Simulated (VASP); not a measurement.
# ZnCd3O4 (P1) in VASP: relaxation of cell and atoms with PBE

Aim: the relaxation of cell and atoms of ZnCd3O4 with PBE.

Everything below comes from runs of VASP 6.6.1. Logs are shortened: lines on timing, memory, paths and dates and some standing lists are left out, and cuts for length are marked.

### Step 1. The cell of the first run

The typed cell holds 8 atoms: a = 5.012 Å, b = 5.090 Å, c = 5.000 Å, α = 88.28°, β = 89.54°, γ = 90.64°.

### Step 2. Relaxation of cell and atoms, PBE

INCAR reads:

```
SYSTEM = ZnCd3O4
PREC = Accurate
ENCUT = 600
EDIFF = 1E-6
ISMEAR = 0
SIGMA = 0.2
LREAL = .FALSE.
LASPH = .TRUE.
NELM = 80
ALGO = Normal
ISIF = 3
LWAVE = .FALSE.
LCHARG = .FALSE.
GGA = PE
IBRION = 2
NSW = 80
EDIFFG = -0.025
```

KPOINTS reads:

```
Automatic mesh
0
G
  4 4 4
  0 0 0
```

POSCAR reads:

```
ZnCd3O4
1.0
    5.0120195539     -0.0282788208      0.0201701080
   -0.0282788208      5.0889411635      0.0758779555
    0.0201701080      0.0758779555      4.9997839495
Zn Cd O
1 3 4
Direct
   -0.0085715616     -0.0142978964      0.0016016374
    0.0488498451      0.4740672105      0.5079455410
    0.5124825978      0.0205975036      0.5257005843
    0.5294174386      0.5046885709     -0.0249326369
    0.7379141453      0.7651618556      0.2365430353
    0.7574180941      0.2430617881      0.7389898144
    0.2049819904      0.7618267286      0.7867860961
    0.2175074502      0.2448942391      0.2273659283
```

Potentials or basis: VASP PAW PBE potentials, release 64 (Zn, Cd, O).

The run is started by

```
$ cat potpaw_PBE.64/Zn/POTCAR potpaw_PBE.64/Cd/POTCAR potpaw_PBE.64/O/POTCAR > POTCAR
$ mpirun -np 1 vasp_std > vasp.out
```

OUTCAR:

```text
SYSTEM = ZnCd3O4
   PREC = Accurate
   ENCUT = 600
   EDIFF = 1E-6
   ISMEAR = 0
   LREAL = .FALSE.
   LASPH = .TRUE.
   NELM = 80
   ISIF = 3
   GGA = PE
   IBRION = 2
   NSW = 80
   EDIFFG = -0.025

 ion  position               nearest neighbor table
   1  0.991  0.986  0.002-   7 1.92   5 2.03   8 2.09   6 2.18   4 3.36   3 3.40
   2  0.049  0.474  0.508-   8 2.04   6 2.17   7 2.19   5 2.54   3 3.29   4 3.37   4 3.49   3 3.52
                             4 3.58   3 3.61   4 3.74
   3  0.512  0.021  0.526-   6 2.00   5 2.28   7 2.37   8 2.38   2 3.29   4 3.38   1 3.40   4 3.41
                             2 3.52   2 3.61   4 3.64
   4  0.529  0.505  0.975-   6 2.14   5 2.16   7 2.29   8 2.37   1 3.36   2 3.37   3 3.38   3 3.41
                             2 3.49   2 3.58   3 3.64   2 3.74
   5  0.738  0.765  0.237-   1 2.03   4 2.16   3 2.28   2 2.54
   6  0.757  0.243  0.739-   3 2.00   4 2.14   2 2.17   1 2.18
   7  0.205  0.762  0.787-   1 1.92   2 2.19   4 2.29   3 2.37
   8  0.218  0.245  0.227-   2 2.04   1 2.09   4 2.37   3 2.38

  LATTYP: Found a triclinic cell.
 ALAT       =     5.0121399156
 B/A-ratio  =     1.4172236419
 C/A-ratio  =     1.7332307708
 COS(alpha) =     0.0029558925
 COS(beta)  =     0.5880709098
 COS(gamma) =     0.6976248804

  Lattice vectors:

 A1 = (   5.0120195539,  -0.0282788208,   0.0201701080)
 A2 = (   4.9837407331,   5.0606623427,   0.0960480635)
 A3 = (   5.0604684827,  -5.0413420288,   4.9440761020)

Analysis of symmetry for initial positions (statically):
=====================================================================
 Subroutine PRICEL returns:
 Original cell was already a primitive cell.

 Routine SETGRP: Setting up the symmetry group for a
 triclinic supercell.

 Subroutine GETGRP returns: Found  1 space group operations
 (whereof  1 operations were pure point group operations)
 out of a pool of  2 trial point group operations.

The static configuration has the point symmetry C_1 .

Analysis of symmetry for dynamics (positions and initial velocities):
=====================================================================
 Subroutine PRICEL returns:
 Original cell was already a primitive cell.

 Routine SETGRP: Setting up the symmetry group for a
 triclinic supercell.

[... 132 lines left out ...]
   EFERMI_NEDOS =   21; number of points for ismear=-14 and -15
   IALGO  =     38    algorithm
   IMIX   =      4    mixing-type and parameters
     AMIX     =   0.40;   BMIX     =  1.00
     AMIX_MAG =   1.60;   BMIX_MAG =  1.00
  volume/ion in A,a.u.               =      15.94       107.54
  Fermi-wavevector in a.u.,A,eV,Ry     =   1.353199  2.557175 24.914268  1.831147
  Thomas-Fermi vector in A             =   2.480474
   LORBIT       =      0    0 simple, 1 ext, 2 COOP (PROOUT), +10 PAW based schemes
   GGA     = PE    functional components
   LHFCALC =     F    Hartree Fock is set to
   AEXX    =    0.0000 exact exchange contribution
   IVDW    =     0    specifies the selected vdW correction
   LEPSILON=     F    determine dielectric tensor
   LRPA    =     F    only Hartree local field effects (RPA)
 conjugate gradient relaxation of ions
 non-spin polarized calculation
 Gauss-broadening in eV      SIGMA  =   0.20
  energy-cutoff  :      600.00
  volume of cell :      127.49
 maximum number of plane-waves:      4273
   NGX = 21   NGY = 21   NGZ = 19

--------------------------------------- Ionic step        1  -------------------------------------------

 number of electron      72.0000006 magnetization

 Free energy of the ion-electron system (eV)
  ---------------------------------------------------
  ext. energy  EPLUGINS =         0.00000000
  ---------------------------------------------------
  free energy    TOTEN  =       -31.08763450 eV

  energy without entropy =      -31.08036015  energy(sigma->0) =      -31.08399733

------------------------ aborting loop because EDIFF is reached ----------------------------------------

  FORCE on cell =-STRESS in cart. coord.  units (eV):
  Direction    XX          YY          ZZ          XY          YZ          ZX
  --------------------------------------------------------------------------------------
  -------------------------------------------------------------------------------------
  Total        0.4612883      1.0567340      1.2402546      1.0285516      3.6824135     -0.5992636
  in kB        5.7971012     13.2801837     15.5865240     12.9260108     46.2776142     -7.5310633
  external PRESSURE =      11.5546030 kB  Pullay stress =       0.0000000 kB
[... 107 lines left out ...]
  FREE ENERGIE OF THE ION-ELECTRON SYSTEM (eV)
  ---------------------------------------------------
  free  energy   TOTEN  =       -31.6246417888 eV

  energy  without entropy=      -31.6156398021  energy(sigma->0) =      -31.62014080

[... ionic steps 4 to 15 ...]

--------------------------------------- Ionic step       16  -------------------------------------------

 number of electron      72.0000009 magnetization

------------------------ aborting loop because EDIFF is reached ----------------------------------------
[... 79 lines left out ...]
--------------------------------------- Ionic step       18  -------------------------------------------

 number of electron      72.0000011 magnetization

 Free energy of the ion-electron system (eV)
  ---------------------------------------------------
  ext. energy  EPLUGINS =         0.00000000
  ---------------------------------------------------
  free energy    TOTEN  =       -31.91165594 eV

  energy without entropy =      -31.90293806  energy(sigma->0) =      -31.90729700

 E-fermi :   0.3817     XC(G=0): -10.1419

 val. band max:        0.2457329770   @ k =   0.0000   0.0000   0.0000
 cond. band min:       1.5058199806   @ k =   0.0000   0.2500  -0.0000
 fundamental gap:      1.2600870037
 Fermi energy:         0.3817364290

 k-point     1 :       0.0000    0.0000    0.0000
  band No.  band energies     occupation
      1     -16.6186      2.00000
      2     -16.1719      2.00000
      3     -16.1654      2.00000
      4     -16.1621      2.00000
      5      -6.6993      2.00000
      6      -6.6163      2.00000
[... 1093 lines left out ...]
     42       7.7791      0.00000
     43       7.8037      0.00000

 [... further k-points ...]

------------------------ aborting loop because EDIFF is reached ----------------------------------------

  FORCE on cell =-STRESS in cart. coord.  units (eV):
  Direction    XX          YY          ZZ          XY          YZ          ZX
  --------------------------------------------------------------------------------------
  -------------------------------------------------------------------------------------
  Total       -0.1074436     -0.1324303     -0.1128385     -0.0099666      0.0320128      0.0175827
  in kB       -1.3638179     -1.6809818     -1.4322966     -0.1265092      0.4063487      0.2231829
  external PRESSURE =      -1.4923654 kB  Pullay stress =       0.0000000 kB
[... 23 lines left out ...]
  FREE ENERGIE OF THE ION-ELECTRON SYSTEM (eV)
  ---------------------------------------------------
  free  energy   TOTEN  =       -31.9116559367 eV

  energy  without entropy=      -31.9029380579  energy(sigma->0) =      -31.90729700

 reached required accuracy - stopping structural energy minimisation
```

OSZICAR:

```text
N       E                     dE             d eps       ncg     rms          rms(c)
DAV:   1     0.795989014286E+03    0.79599E+03   -0.40367E+04  3096   0.206E+03
[... 168 lines left out ...]
DAV:   1    -0.319202401469E+02   -0.88791E-02   -0.83813E-01  3096   0.631E+00    0.744E-01
DAV:   2    -0.319127742810E+02    0.74659E-02   -0.43803E-02  3838   0.202E+00    0.249E-01
DAV:   3    -0.319119083486E+02    0.86593E-03   -0.22580E-03  3847   0.536E-01    0.230E-01
DAV:   4    -0.319117434186E+02    0.16493E-03   -0.37791E-04  3312   0.124E-01    0.138E-01
DAV:   5    -0.319116584640E+02    0.84955E-04   -0.68082E-05  4037   0.718E-02    0.136E-02
DAV:   6    -0.319116557421E+02    0.27219E-05   -0.25026E-05  4215   0.515E-02    0.667E-03
DAV:   7    -0.319116559367E+02   -0.19465E-06   -0.46296E-06  3101   0.143E-02
  18 F= -.31911656E+02 E0= -.31907297E+02  d E =-.293959E-03
```

Run time: 26 min. Hardware: 1 thread of Intel Xeon 6975P-C (Granite Rapids), shared host; peak memory 0.41 GiB.

Results:

| Quantity | Value |
| --- | --- |
| Free energy | -31.9117 eV |
| Relaxed volume | 15.78 Å³/atom |
| Relaxed cell | a = 5.012 Å, b = 5.021 Å, c = 5.016 Å, α = 90.05°, β = 90.01°, γ = 90.00° |
| Space group after relaxing (to 0.1 Å) | P-43m (No. 215) |
| Energy gained by relaxing | 103.0 meV/atom |
| Ionic steps | 18 |
| Pressure after relaxing | -0.1 GPa |
| Largest force after relaxing | 0.022 eV/Å |
| Band gap on the k mesh | zero (filled and empty bands touch) |

Forces on the atoms (eV/Å):
```
Zn  -0.001  0.000  0.015
Cd   0.006  0.005 -0.002
Cd  -0.007 -0.013 -0.015
Cd  -0.009  0.001  0.012
O   -0.004  0.004 -0.017
O    0.009  0.002  0.019
O    0.005  0.012 -0.003
O    0.001 -0.010 -0.009
```

The path:
```
step  energy change (eV)  largest force (eV/Å)  pressure (GPa)  volume (Å³)
   1              0.0000                2.9761            1.16       127.49
   2             -0.5363                0.8797           -3.07       129.55
   3             -0.5370                0.8869           -3.00       129.45
   4             -0.6802                0.6108            0.77       124.28
   5             -0.6835                0.5649            1.54       123.40
   6             -0.7444                0.3524            0.62       124.57
   7             -0.7556                0.3853            0.14       125.33
   8             -0.7787                0.2655           -0.21       125.91
   9             -0.7916                0.2073           -0.73       126.79
  10             -0.8073                0.1805           -0.08       126.03
  11             -0.8118                0.1624            0.52       125.34
  12             -0.8178                0.1026            0.01       126.01
  13             -0.8185                0.1057           -0.26       126.34
  14             -0.8214                0.0611           -0.12       126.13
  15             -0.8219                0.0719           -0.01       126.02
  16             -0.8232                0.0400            0.06       125.92
  17             -0.8237                0.0437            0.17       125.79
  18             -0.8240                0.0217           -0.15       126.22
```

Final structure:
```xyz
8
Lattice="5.0119 0.0005 -0.0012 -0.0003 5.0208 -0.0023 -0.0001 -0.0020 5.0161" Properties=species:S:1:pos:R:3 pbc="T T T"
Zn   -0.0001    5.0185    5.0123
Cd    5.0100    2.5084    2.5046
Cd    2.5022    0.0005    2.5097
Cd    2.5097    2.5095    5.0136
O     3.8499    3.8583    1.1642
O     3.8491    1.1622    3.8487
O     1.1615    3.8511    3.8515
O     1.1637    1.1666    1.1616
```

Caveat: semilocal functionals underestimate gaps, and a narrow one can read as zero.

The gap in the log of VASP goes by the Fermi energy; the results here count the filled bands.